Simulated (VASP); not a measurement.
# Tl3Cu (P4/mmm) in VASP: a series of runs

The runs below take Tl3Cu through relaxation of the atoms, with PBE.

All numbers are computed with VASP 6.6.1; they aren't measurements. Logs are shortened: lines on timing, memory, paths and dates and some standing lists are left out, and cuts for length are marked.

### 1 The cell of the first run

Symmetry: P4/mmm, No. 123, tetragonal system. The conventional cell has a = 4.764 Å, b = 4.764 Å, c = 4.717 Å, α = 90.00°, β = 90.00°, γ = 90.00°. Tl (site symmetry 4/mmm) has 8 Tl at 3.35 Å and 4 Cu at 3.37 Å within 4.4 Å. Within 4.4 Å of Tl (site symmetry mmm) lie 8 Tl at 3.35 to 3.37 Å and 4 Cu at 3.35 Å. Within 4.4 Å of Cu (site symmetry 4/mmm) lie 12 Tl at 3.35 to 3.37 Å.

### 2 Relaxation of the atoms, PBE

INCAR reads:

```
PREC = Accurate ; ENCUT = 520
EDIFF = 1E-7 ; ISMEAR = -1
SIGMA = 0.05 ; LREAL = F
LASPH = T ; NELM = 60
ALGO = Normal ; ISIF = 2
LWAVE = F ; LCHARG = F
GGA = PE ; IBRION = 2
NSW = 60 ; EDIFFG = -0.01
```

KPOINTS reads:

```
regular mesh
0
Gamma
  5 5 5
```

POSCAR reads:

```
Tl3Cu
1.0
    4.7641679800      0.0000000000      0.0000000000
    0.0000000000      4.7641679800      0.0000000000
    0.0000000000      0.0000000000      4.7169980000
Tl Cu
3 1
Direct
    0.5000000000      0.5000000000      0.0000000000
    0.5000000000      0.0000000000      0.5000000000
    0.0000000000      0.5000000000      0.5000000000
    0.0000000000      0.0000000000      0.0000000000
```

Potentials or basis: VASP PAW PBE potentials, release 64 (Tl_d, Cu).

Command:

```bash
cat potpaw_PBE.64/Tl_d/POTCAR potpaw_PBE.64/Cu/POTCAR > POTCAR
mpirun -np 1 vasp_std > vasp.out
```

OUTCAR:

```text
PREC = Accurate
   ENCUT = 520
   EDIFF = 1E-7
   ISMEAR = -1
   LREAL = F
   LASPH = T
   NELM = 60
   ISIF = 2
   GGA = PE
   IBRION = 2
   NSW = 60
   EDIFFG = -0.01

 ion  position               nearest neighbor table
   1  0.500  0.500  0.000-   2 3.35   3 3.35   2 3.35   3 3.35   2 3.35   2 3.35   3 3.35   3 3.35
                             4 3.37   4 3.37   4 3.37   4 3.37
   2  0.500  0.000  0.500-   1 3.35   4 3.35   1 3.35   4 3.35   1 3.35   1 3.35   4 3.35   4 3.35
                             3 3.37   3 3.37   3 3.37   3 3.37
   3  0.000  0.500  0.500-   1 3.35   4 3.35   1 3.35   4 3.35   4 3.35   4 3.35   1 3.35   1 3.35
                             2 3.37   2 3.37   2 3.37   2 3.37
   4  0.000  0.000  0.000-   2 3.35   3 3.35   2 3.35   3 3.35   3 3.35   3 3.35   2 3.35   2 3.35
                             1 3.37   1 3.37   1 3.37   1 3.37

  LATTYP: Found a simple tetragonal cell.
 ALAT       =     4.7641679800
 C/A-ratio  =     0.9900990099

  Lattice vectors:

 A1 = (   4.7641679800,   0.0000000000,   0.0000000000)
 A2 = (   0.0000000000,   4.7641679800,   0.0000000000)
 A3 = (   0.0000000000,   0.0000000000,   4.7169980000)

Analysis of symmetry for initial positions (statically):
=====================================================================
 Subroutine PRICEL returns:
 Original cell was already a primitive cell.

 Routine SETGRP: Setting up the symmetry group for a
 simple tetragonal supercell.

 Subroutine GETGRP returns: Found 16 space group operations
 (whereof 16 operations were pure point group operations)
 out of a pool of 16 trial point group operations.

The static configuration has the point symmetry D_4h.

Analysis of symmetry for dynamics (positions and initial velocities):
=====================================================================
 Subroutine PRICEL returns:
 Original cell was already a primitive cell.

 Routine SETGRP: Setting up the symmetry group for a
 simple tetragonal supercell.

 Subroutine GETGRP returns: Found 16 space group operations
 (whereof 16 operations were pure point group operations)
 out of a pool of 16 trial point group operations.

The dynamic configuration has the point symmetry D_4h.

 Subroutine INISYM returns: Found 16 space group operations
 (whereof 16 operations are pure point group operations),
 and found     1 'primitive' translations

----------------------------------------------------------------------------------------

                                     Primitive cell

  volume of cell :     107.0631

  direct lattice vectors                    reciprocal lattice vectors
     4.764167980  0.000000000  0.000000000     0.209900239  0.000000000  0.000000000
     0.000000000  4.764167980  0.000000000     0.000000000  0.209900239  0.000000000
     0.000000000  0.000000000  4.716998000     0.000000000  0.000000000  0.211999242

  length of vectors
     4.764167980  4.764167980  4.716998000     0.209900239  0.209900239  0.211999242

  position of ions in fractional coordinates (direct lattice)
     0.500000000  0.500000000  0.000000000
     0.500000000  0.000000000  0.500000000
     0.000000000  0.500000000  0.500000000
     0.000000000  0.000000000  0.000000000

  ion indices of the primitive-cell ions
   primitive index   ion index
                 1           1
                 2           2
                 3           3
                 4           4

----------------------------------------------------------------------------------------

 KPOINTS: regular mesh

Automatic generation of k-mesh.
 Grid dimensions read from file:
 generate k-points for:    5    5    5

 Generating k-lattice:

  Cartesian coordinates                     Fractional coordinates (reciprocal lattice)
     0.041980048  0.000000000  0.000000000     0.200000000  0.000000000  0.000000000
     0.000000000  0.041980048  0.000000000     0.000000000  0.200000000  0.000000000
     0.000000000  0.000000000  0.042399848     0.000000000  0.000000000  0.200000000

  Length of vectors
     0.041980048  0.041980048  0.042399848

  Shift w.r.t. Gamma in fractional coordinates (k-lattice)
     0.000000000  0.000000000  0.000000000

 Subroutine IBZKPT returns following result:
 ===========================================

 Found     18 irreducible k-points:

 Following reciprocal coordinates:
            Coordinates               Weight
  0.000000  0.000000  0.000000      1.000000
  0.200000  0.000000  0.000000      4.000000
  0.400000  0.000000  0.000000      4.000000
  0.200000  0.200000  0.000000      4.000000
  0.400000  0.200000  0.000000      8.000000
  0.400000  0.400000  0.000000      4.000000
[... 10 lines left out ...]
  0.400000  0.200000  0.400000     16.000000
  0.400000  0.400000  0.400000      8.000000
   k-points           NKPTS =     18   k-points in BZ     NKDIM =     18   number of bands    NBANDS=     30
   number of dos      NEDOS =    301   number of ions     NIONS =      4
   total plane-waves  NPLWV =  46656
   dimension x,y,z NGX =    36 NGY =   36 NGZ =   36
   dimension x,y,z NGXF=    72 NGYF=   72 NGZF=   72
   ions per type =               3   1
   NGX,Y,Z   is equivalent  to a cutoff of  12.56, 12.56, 12.69 a.u.
   NGXF,Y,Z  is equivalent  to a cutoff of  25.12, 25.12, 25.38 a.u.
 SYSTEM =  unknown system
   PREC   = accura    normal or accurate (medium, high low for compatibility)
   ISTART =      0    job   : 0-new  1-cont  2-samecut
   ICHARG =      2    charge: 1-file 2-atom 10-const
   ISPIN  =      1    spin polarized calculation?
   LNONCOLLINEAR =      F non collinear calculations
   LSORBIT =      F    spin-orbit coupling
   LASPH  =      T    aspherical Exc in radial PAW
   ENCUT  =  520.0 eV  38.22 Ry    6.18 a.u.   8.86  8.86  8.77*2*pi/ulx,y,z
   NELM   =     60;   NELMIN=  2; NELMDL= -5     # of ELM steps
   EDIFF  = 0.1E-06   stopping-criterion for ELM
   LREAL  =      F    real-space projection
   EDIFFG = -.1E-01   stopping-criterion for IOM
   NSW    =     60    number of steps for IOM
   IBRION =      2    ionic relax: 0-MD 1-quasi-New 2-CG
   NFREE  =      1    steps in history (QN), initial steepest desc. (CG)
   ISIF   =      2    stress and relaxation
   ISYM   =      2    0-nonsym 1-usesym 2-fastsym
   POTIM  = 0.5000    time-step for ionic-motion
   TEBEG  =    0.0;   TEEND  =   0.0 temperature during run
   PSTRESS=    0.0 pullay stress
   NELECT =      50.0000    total number of electrons
   NUPDOWN=      -1.0000    fix difference up-down
   EMIN   =  10.00;   EMAX   =-10.00  energy-range for DOS
   EFERMI =   0.00;   METHOD = LEGACY
   ISMEAR =    -1;   SIGMA  =   0.05  broadening in eV -4-tet -1-fermi 0-gaus
   EFERMI_NEDOS =   21; number of points for ismear=-14 and -15
   IALGO  =     38    algorithm
   IMIX   =      4    mixing-type and parameters
     AMIX     =   0.40;   BMIX     =  1.00
     AMIX_MAG =   1.60;   BMIX_MAG =  1.00
  volume/ion in A,a.u.               =      26.77       180.62
  Fermi-wavevector in a.u.,A,eV,Ry     =   1.270140  2.400216 21.949672  1.613255
  Thomas-Fermi vector in A             =   2.403143
   LORBIT       =      0    0 simple, 1 ext, 2 COOP (PROOUT), +10 PAW based schemes
   GGA     = PE    functional components
   LHFCALC =     F    Hartree Fock is set to
   AEXX    =    0.0000 exact exchange contribution
   IVDW    =     0    specifies the selected vdW correction
   LEPSILON=     F    determine dielectric tensor
   LRPA    =     F    only Hartree local field effects (RPA)
 conjugate gradient relaxation of ions
 non-spin polarized calculation
  energy-cutoff  :      520.00
  volume of cell :      107.06
 maximum number of plane-waves:      2913
 NGX is ok and might be reduce to    36

 number of electron      50.0000038 magnetization

 Free energy of the ion-electron system (eV)
  ---------------------------------------------------
  ext. energy  EPLUGINS =         0.00000000
  ---------------------------------------------------
  free energy    TOTEN  =        -9.27623109 eV

  energy without entropy =       -9.26762072  energy(sigma->0) =       -9.27192590

 E-fermi :   5.8903     XC(G=0): -10.0791

 val. band max:        5.6070987207   @ k =   0.4000   0.2000   0.2000
 cond. band min:       5.9812694239   @ k =   0.4000   0.2000   0.4000
 fundamental gap:      0.3741707032
 Fermi energy:         5.8903201439

 k-point     1 :       0.0000    0.0000    0.0000
  band No.  band energies     occupation
      1      -6.1943      2.00000
      2      -6.1378      2.00000
      3      -6.1378      2.00000
      4      -6.1235      2.00000
      5      -5.8722      2.00000
      6      -5.8579      2.00000
[... 22 lines left out ...]
     29      10.5299      0.00000
     30      10.5675      0.00000

 k-point     2 :       0.2000    0.0000    0.0000
  band No.  band energies     occupation
      1      -6.1282      2.00000
      2      -6.1247      2.00000
      3      -6.0647      2.00000
      4      -6.0527      2.00000
      5      -5.8550      2.00000
      6      -5.8044      2.00000
[... 22 lines left out ...]
     29       9.6211      0.00000
     30       9.7109      0.00000

 k-point     3 :       0.4000    0.0000    0.0000
  band No.  band energies     occupation
      1      -6.1018      2.00000
      2      -5.9878      2.00000
      3      -5.8663      2.00000
      4      -5.8614      2.00000
      5      -5.8268      2.00000
      6      -5.6775      2.00000
[... 22 lines left out ...]
     29       8.7292      0.00000
     30       8.8477      0.00000

 k-point     4 :       0.2000    0.2000    0.0000
  band No.  band energies     occupation
      1      -6.0853      2.00000
      2      -6.0760      2.00000
      3      -6.0286      2.00000
      4      -5.9938      2.00000
      5      -5.8215      2.00000
      6      -5.7627      2.00000
[... 22 lines left out ...]
     29       9.8288      0.00000
     30      10.3532      0.00000

 k-point     5 :       0.4000    0.2000    0.0000
  band No.  band energies     occupation
      1      -6.0392      2.00000
      2      -5.9665      2.00000
      3      -5.8586      2.00000
      4      -5.8492      2.00000
      5      -5.7964      2.00000
      6      -5.6660      2.00000
[... 22 lines left out ...]
     29       9.6209      0.00000
     30      10.2750      0.00000
[... 328 lines left out ...]
     29       8.9350      0.00000
     30       9.4011      0.00000

 k-point    16 :       0.2000    0.2000    0.4000
  band No.  band energies     occupation
      1      -6.0379      2.00000
      2      -5.9264      2.00000
      3      -5.8905      2.00000
      4      -5.8269      2.00000
      5      -5.7723      2.00000
      6      -5.7251      2.00000
[... 22 lines left out ...]
     29       9.7069      0.00000
     30       9.9356      0.00000

 k-point    17 :       0.4000    0.2000    0.4000
  band No.  band energies     occupation
      1      -6.0018      2.00000
      2      -5.9195      2.00000
      3      -5.9019      2.00000
      4      -5.8352      2.00000
      5      -5.8174      2.00000
      6      -5.7517      2.00000
[... 22 lines left out ...]
     29      10.1392      0.00000
     30      11.4306      0.00000

 k-point    18 :       0.4000    0.4000    0.4000
  band No.  band energies     occupation
      1      -6.0343      2.00000
      2      -5.9784      2.00000
      3      -5.9684      2.00000
      4      -5.8947      2.00000
      5      -5.8431      2.00000
      6      -5.8319      2.00000
[... 22 lines left out ...]
     29      13.1936      0.00000
     30      13.3349      0.00000

------------------------ aborting loop because EDIFF is reached ----------------------------------------

  FORCE on cell =-STRESS in cart. coord.  units (eV):
  Direction    XX          YY          ZZ          XY          YZ          ZX
  --------------------------------------------------------------------------------------
  -------------------------------------------------------------------------------------
  Total       -0.5356005     -0.5356005     -0.3383941      0.0000000      0.0000000      0.0000000
  in kB       -8.0151512     -8.0151512     -5.0639981      0.0000000      0.0000000      0.0000000
  external PRESSURE =      -7.0314335 kB  Pullay stress =       0.0000000 kB

 VOLUME and BASIS-vectors are now :
 -----------------------------------------------------------------------------
  energy-cutoff  :      520.00
  volume of cell :      107.06
      direct lattice vectors                 reciprocal lattice vectors
     4.764167980  0.000000000  0.000000000     0.209900239  0.000000000  0.000000000
     0.000000000  4.764167980  0.000000000     0.000000000  0.209900239  0.000000000
     0.000000000  0.000000000  4.716998000     0.000000000  0.000000000  0.211999242

 POSITION                                       TOTAL-FORCE (eV/Angst)
 -----------------------------------------------------------------------------------
      2.38208      2.38208      0.00000         0.000000      0.000000      0.000000
      2.38208      0.00000      2.35850         0.000000      0.000000      0.000000
      0.00000      2.38208      2.35850         0.000000      0.000000      0.000000
      0.00000      0.00000      0.00000         0.000000      0.000000      0.000000
 -----------------------------------------------------------------------------------
    total drift:                                0.000000      0.000000      0.000000

  FREE ENERGIE OF THE ION-ELECTRON SYSTEM (eV)
  ---------------------------------------------------
  free  energy   TOTEN  =        -9.2762310882 eV

  energy  without entropy=       -9.2676207158  energy(sigma->0) =       -9.27192590

 reached required accuracy - stopping structural energy minimisation
```

Wall time 42 s (1 thread of Intel Xeon (Emerald Rapids), shared host); peak memory 0.23 GiB.

Results:

```
Free energy             : -9.2762 eV
Pressure after relaxing : -0.7 GPa
Band gap on the k mesh  : zero (bands 25 and 26 overlap by 2.38 eV)
```

Final structure:
```
Tl Cu
1.0
     4.76417    0.00000    0.00000
     0.00000    4.76417    0.00000
     0.00000    0.00000    4.71700
Tl Cu
3 1
Direct
  0.50000 0.50000 0.00000
  0.50000 0.00000 0.50000
  0.00000 0.50000 0.50000
  0.00000 0.00000 0.00000
```

Caveat: spin-orbit coupling is left out, which moves the levels of the heavy elements.

### 3 Relaxation of the atoms, PBE

This run uses another cell than the first one, of 25.20 Å³/atom.

INCAR reads:

```
SYSTEM = Tl3Cu
PREC = Accurate
ENCUT = 520
EDIFF = 1E-6
ISMEAR = -1
SIGMA = 0.05
LREAL = .False.
LASPH = .True.
NELM = 100
ALGO = Fast
ISIF = 2
LWAVE = .False.
LCHARG = .False.
GGA = PE
IBRION = 2
NSW = 60
EDIFFG = -0.01
```

KPOINTS reads:

```
Automatic mesh
0
Gamma
  5 5 5
  0 0 0
```

POSCAR: that of step 2 with these lines changed.

```diff
@@ -2,4 +2,4 @@
 1.0
-    4.7641679800      0.0000000000      0.0000000000
-    0.0000000000      4.7641679800      0.0000000000
+    4.6226580400      0.0000000000      0.0000000000
+    0.0000000000      4.6226580400      0.0000000000
     0.0000000000      0.0000000000      4.7169980000
```

Potentials or basis: VASP PAW PBE potentials, release 64 (Tl_d, Cu).

Command:

```bash
cat potpaw_PBE.64/Tl_d/POTCAR potpaw_PBE.64/Cu/POTCAR > POTCAR
mpirun -np 1 vasp_std > vasp.out
```

It took 70 s on 1 thread of Intel Xeon 8481C, shared host; peak memory 0.23 GiB.

Results (log left out):

- Free energy: -9.2607 eV
- Pressure after relaxing: 1.5 GPa
- Band gap on the k mesh: zero (bands 25 and 26 overlap by 2.60 eV)

Stress tensor (GPa, compression positive):
```
1.70 0.00 0.00
0.00 1.70 0.00
0.00 0.00 1.18
```

Final structure:
```
CELL_PARAMETERS angstrom
4.62266 0.00000 0.00000
0.00000 4.62266 0.00000
0.00000 0.00000 4.71700
ATOMIC_POSITIONS crystal
Tl 0.50000 0.50000 0.00000
Tl 0.50000 0.00000 0.50000
Tl 0.00000 0.50000 0.50000
Cu 0.00000 0.00000 0.00000
```

Levels at points of the mesh, in eV from the Fermi level:
```csv
k point,band 21,band 22,band 23,band 24,band 25,band 26,band 27,band 28,band 29,band 30
"(0.00, 0.00, 0.00)",-2.19,-1.82,-1.80,-1.67,-1.46,-1.46,0.63,4.82,4.83,4.83
```

Caveat: spin-orbit coupling is left out, which moves the levels of the heavy elements.

### 4 Relaxation of the atoms, PBE

This run uses another cell than the first one, of 28.38 Å³/atom.

INCAR reads:

```
SYSTEM = Tl3Cu
ALGO = Normal
EDIFF = 1E-7
EDIFFG = -0.01
ENCUT = 520
GGA = PE
IBRION = 2
ISIF = 2
ISMEAR = -1
LASPH = .TRUE.
LCHARG = .FALSE.
LREAL = .FALSE.
LWAVE = .FALSE.
NELM = 80
NSW = 60
PREC = Accurate
SIGMA = 0.05
```

KPOINTS reads:

```
k-points
0
G
  5 5 5
  0 0 0
```

POSCAR: that of step 3 with these lines changed.

```diff
@@ -2,4 +2,4 @@
 1.0
-    4.6226580400      0.0000000000      0.0000000000
-    0.0000000000      4.6226580400      0.0000000000
+    4.9056779200      0.0000000000      0.0000000000
+    0.0000000000      4.9056779200      0.0000000000
     0.0000000000      0.0000000000      4.7169980000
```

Command:

```bash
cat potpaw_PBE.64/Tl_d/POTCAR potpaw_PBE.64/Cu/POTCAR > POTCAR
mpirun -np 1 vasp_std > vasp.out
```

Wall time 75 s (1 thread of Intel Xeon 8481C, shared host); peak memory 0.23 GiB.

Results (log left out):

* Free energy: -9.2093 eV
* Pressure after relaxing: -2.2 GPa
* Band gap on the k mesh: zero (bands 25 and 26 overlap by 2.41 eV)

Stress tensor (GPa, compression positive):
```
-2.52  0.00  0.00
 0.00 -2.52  0.00
 0.00  0.00 -1.50
```

Final structure:
```
Tl Cu
1.0
     4.90568    0.00000    0.00000
     0.00000    4.90568    0.00000
     0.00000    0.00000    4.71700
Tl Cu
3 1
Cartesian
  2.4528 2.4528 0.0000
  2.4528 0.0000 2.3585
  0.0000 2.4528 2.3585
  0.0000 0.0000 0.0000
```

Levels at points of the mesh, in eV from the Fermi level:
| k point | band 21 | band 22 | band 23 | band 24 | band 25 | band 26 | band 27 | band 28 | band 29 | band 30 |
| --- | --- | --- | --- | --- | --- | --- | --- | --- | --- | --- |
| (0.00, 0.00, 0.00) | -1.95 | -1.76 | -1.75 | -1.33 | -1.33 | -0.95 | 0.41 | 4.35 | 4.35 | 4.57 |

Caveat: spin-orbit coupling is left out, which moves the levels of the heavy elements.

(Continued in part 2 of 2.)

The gap in the log of VASP goes by the Fermi energy; the results here count the filled bands.